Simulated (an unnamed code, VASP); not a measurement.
## Y: VASP beside the unnamed code

```
Y
1.0
     3.65494    0.00000    0.00000
    -1.82747    3.16527    0.00000
     0.00000    0.00000    5.67546
Y
2
Cartesian
  0.0000 2.1102 1.4189
  1.8275 1.0551 4.2566
```

Alike in both runs: functional PBE; k mesh 15 × 15 × 8; occupations gaussian, width 0.1 eV; no spin polarisation.

The unnamed code relaxed the structure, and its values are those at the end. VASP's run is a single point on that final structure, the one shown.

|  | VASP | unnamed code |
| --- | --- | --- |
| version | VASP 6.6.1 | unnamed code |
| potentials or method | VASP PAW PBE potentials, release 64 (Y_sv) | scalar-relativistic, plane waves, PAW |
| plane-wave cutoff (eV) | 520 | 420 |
| valence electrons in the cell | 22 | 22 |

```csv
,VASP,unnamed code,unnamed code less VASP
gap on the k mesh at the Fermi level (eV),none,none,-
pressure (GPa),-0.1,0.0,+0.11
```

A gap of «none» marks a metal or a gap that the smearing closes.

How long it took:

|  | VASP | unnamed code |
| --- | --- | --- |
| wall time | not given | 31 s |
| run on | 1 core | 1 thread |
| processor | Intel Xeon 8259CL | Intel Xeon Platinum 8488C (Sapphire Rapids) |
| launch command | `mpirun -np 1 vasp_std > vasp.out` | `dft run input.yaml --threads 1 --pin off --max-ram 2560MiB --backend cpu --events-out ev --progress --plain --runs-dir out` |

Each run was timed once on a shared host, so it is rough. The unnamed code's time covers its whole relaxation, of 4 steps. The unnamed code was a development build.
